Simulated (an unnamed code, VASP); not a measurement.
# One calculation of NaF, two programs

File INCAR:

```
PREC     = Accurate       # precision mode
ENCUT    = 520            # plane-wave cutoff, eV
EDIFF    = 1E-6           # SCF threshold, eV
ISMEAR   = -1             # smearing method
SIGMA    = 0.02           # smearing width, eV
LREAL    = F              # projectors in reciprocal space
LASPH    = T              # aspherical terms in the spheres
NELM     = 80             # most SCF steps
ALGO     = Normal         # electronic algorithm
ISIF     = 2              # what is computed and relaxed
LWAVE    = F              # write WAVECAR
LCHARG   = F              # write CHGCAR
GGA      = PE             # functional
NBANDS   = 22             # bands
```

KPOINTS

```
Automatic mesh
0
Gamma
  12 12 6
```

The input POSCAR:

```
NaF
1.0
    3.9067452882      0.0000000000      0.0000000000
   -1.9533726441      3.3833406657      0.0000000000
    0.0000000000      0.0000000000      4.5968944562
Na F
2 2
Direct
    0.3333333333      0.6666666667     -0.0625000000
    0.6666666667      0.3333333333      0.4375000000
    0.3333333333      0.6666666667      0.4375000000
    0.6666666667      0.3333333333      0.9375000000
```

Input for the unnamed code:

```yaml
crystal:
  lattice:
    - [3.9067452882, 0.0, 0.0]
    - [-1.9533726441, 3.3833406657, 0.0]
    - [0.0, 0.0, 4.5968944562]
  atoms:
    - { symbol: Na, position: [0.3333333333, 0.6666666667, -0.0625] }
    - { symbol: Na, position: [0.6666666667, 0.3333333333, 0.4375] }
    - { symbol: F, position: [0.3333333333, 0.6666666667, 0.4375] }
    - { symbol: F, position: [0.6666666667, 0.3333333333, 0.9375] }
kpoints:
  mp_grid: { grid: [12, 12, 6] }
  band_path:
    path:
      - [0.0, 0.0, 0.0]
      - [0.5, 0.0, 0.0]
      - [0.3333333333, 0.3333333333, 0.0]
      - [0.0, 0.0, 0.5]
      - [0.5, 0.0, 0.5]
      - [0.3333333333, 0.3333333333, 0.5]
    npoints: 1
hamiltonian:
  xc: pbe
scf:
  occupations: { method: fermi_dirac, width: 0.02 }
  n_extra_bands: 5
output:
  forces: true
  stress: true
  eigenvalues: true
```

Change from the starting cell: hydrostatic strain +1.0%.

Alike in both runs: task single point; functional PBE; k mesh 12 × 12 × 6; occupations fermi-dirac, width 0.02 eV; no spin polarisation.

|  | VASP | unnamed code |
| --- | --- | --- |
| version | VASP 6.6.1 | unnamed code |
| potentials or method | VASP PAW PBE potentials, release 64 (Na_pv, F) | plane waves, PAW |
| plane-wave cutoff (eV) | 520 | 420 |
| valence electrons in the cell | 28 | 32 |

The unnamed code gave:

```
gap on the k mesh at the Fermi level (eV)                     : 5.60
pressure (GPa)                                                : 1.2
traceless stress, the component that is largest in VASP (GPa) : 0.28
```

Task: Estimate VASP's values.

Result: gap on the k mesh at the Fermi level (eV): 5.58; pressure (GPa): 1.2; traceless stress, the component that is largest in VASP (GPa): 0.27.

VASP's potentials hold 28 valence electrons a cell and the unnamed code's 32, so a difference there can come from the potentials and not from the codes.

Cost of the runs:

|  | unnamed code | VASP |
| --- | --- | --- |
| wall time | 4.6 s | not given |
| run on | 2 threads | 1 core |
| processor | Arm Neoverse N1 | Intel Xeon 6975P-C (Granite Rapids) |
| launch command | `dft run input.yaml --threads 2 --pin off --max-ram 2211MiB --backend cpu --events-out ev --progress --plain --runs-dir out` | `mpirun -np 1 vasp_std > vasp.out` |

Each run was timed once on a host shared with other jobs, which can slow it. A time includes anything else that the run computed. The unnamed code was a development build. These times show the scale of the cost.
